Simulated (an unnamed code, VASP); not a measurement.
**One calculation of LuH2, two programs**

```
Lu H
1.0
     0.00000    2.47934    2.47934
     2.47934    0.00000    2.47934
     2.47934    2.47934    0.00000
Lu H
1 2
Direct
  0.00000 0.00000 0.00000
  0.25000 0.25000 0.25000
  0.75000 0.75000 0.75000
```

Alike in both runs: functional PBEsol; k mesh 14 × 14 × 14; occupations gaussian, width 0.3 eV; no spin polarisation.

The unnamed code relaxed the structure, and its values are those at the end. VASP's run is a single point on that final structure, the one shown.

|  | VASP | unnamed code |
| --- | --- | --- |
| version | VASP 6.6.1 | unnamed code |
| potentials or method | VASP PAW PBE potentials, release 64 (Lu, H) | scalar-relativistic, plane waves, PAW |
| plane-wave cutoff (eV) | 520 | 420 |
| valence electrons in the cell | 27 | 27 |

```tsv
	VASP	unnamed code	unnamed code less VASP
gap on the k mesh at the Fermi level (eV)	none	none	-
pressure (GPa)	0.3	0.0	-0.26
```

VASP's potentials were made for PBE, not for PBEsol. A gap of «none» marks a metal or a gap that the smearing closes.

Neither program's run includes spin-orbit coupling.

How long it took:

|  | unnamed code | VASP |
| --- | --- | --- |
| wall time | 14 s | not given |
| run on | 1 thread | 1 core |
| processor | Intel Xeon 6975P-C (Granite Rapids) | Intel Xeon Platinum 8259CL (Skylake/Cascade Lake) |
| launch command | `dft run input.yaml --threads 1 --pin off --max-ram 3072MiB --backend cpu --events-out ev --progress --plain --runs-dir out` | `mpirun -np 1 vasp_std > vasp.out` |

Each time is that of a single run on a host shared with other jobs, which can slow it. The unnamed code's time covers its whole relaxation, of 7 steps. The unnamed code was a development build.
